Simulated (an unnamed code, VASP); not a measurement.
## One calculation of AlN, two programs

INCAR

```
SYSTEM = AlN
PREC = Accurate
ENCUT = 520
EDIFF = 1E-6
ISMEAR = 0
SIGMA = 0.05
LREAL = .False.
LASPH = .True.
NELM = 120
ALGO = Normal
ISIF = 2
LWAVE = .False.
LCHARG = .False.
LDIPOL = .True.
IDIPOL = 3
DIPOL = 0.5 0.5 0.380
GGA = PE
IVDW = 12
NBANDS = 16
GGA_COMPAT = .False.
NELMDL = -8
```

Contents of KPOINTS:

```
regular mesh
0
Gamma
  9 9 1
  0 0 0
```

Contents of POSCAR:

```
AlN
1.0
    3.1210849907      0.0000000000      0.0000000000
   -1.5605424954      2.7029388893      0.0000000000
    0.0000000000      0.0000000000     17.5000000000
Al N
2 2
Direct
    0.3333333333      0.6666666667      0.2571428571
    1.2222222222     -0.2222222222      0.5028571429
    0.6666666667      0.3333333333      0.2571428571
    0.8888888889      0.1111111111      0.5028571429
```

Input for the unnamed code:

```yaml
crystal:
  lattice:
    - [3.1210849907, 0.0, 0.0]
    - [-1.5605424954, 2.7029388893, 0.0]
    - [0.0, 0.0, 17.5]
  atoms:
    - { symbol: Al, position: [0.3333333333, 0.6666666667, 0.2571428571] }
    - { symbol: "N", position: [0.6666666667, 0.3333333333, 0.2571428571] }
    - { symbol: Al, position: [1.2222222222, -0.2222222222, 0.5028571429] }
    - { symbol: "N", position: [0.8888888889, 0.1111111111, 0.5028571429] }
basis:
  ecutwfc: 420
kpoints:
  mp_grid: { grid: [9, 9, 1] }
hamiltonian:
  xc: pbe
  pseudopotentials: { kind: paw, paw: { folder: soft_1 } }
  dispersion: d3bj
scf:
  occupations: { method: gaussian, width: 0.05 }
output:
  forces: true
  eigenvalues: true
efield:
  axis: 3
  dipole_correction: true
  ramp_width: 0.04
```

Alike in both runs: task single point; functional PBE; dispersion D3(BJ); k mesh 9 × 9 × 1; occupations gaussian, width 0.05 eV; no spin polarisation.

|  | VASP | unnamed code |
| --- | --- | --- |
| version | VASP 6.6.1 | unnamed code |
| potentials or method | VASP PAW PBE potentials, release 64 (Al, N), cutoff 520 eV | scalar-relativistic, plane waves, PAW |
| valence electrons in the cell | 16 | 16 |

```tsv
	VASP	unnamed code	unnamed code less VASP
gap on the k mesh at the Fermi level (eV)	2.49	2.49	-0.001
least direct gap on the mesh (eV)	3.24	3.23	-0.004
rms of the force components (eV/Å)	0.031	0.031	0.0000
```

How long it took:

- unnamed code: 6.6 s of wall time on 1 thread of an Intel Xeon Platinum 8259CL (Skylake/Cascade Lake), started by `dft run input.yaml --threads 1 --pin off --max-ram 3072MiB --backend cpu --events-out ev --progress --plain --runs-dir out`.

Each time is that of a single run on a shared host, so it is rough. A time includes anything else that the run computed. The unnamed code was a development build.
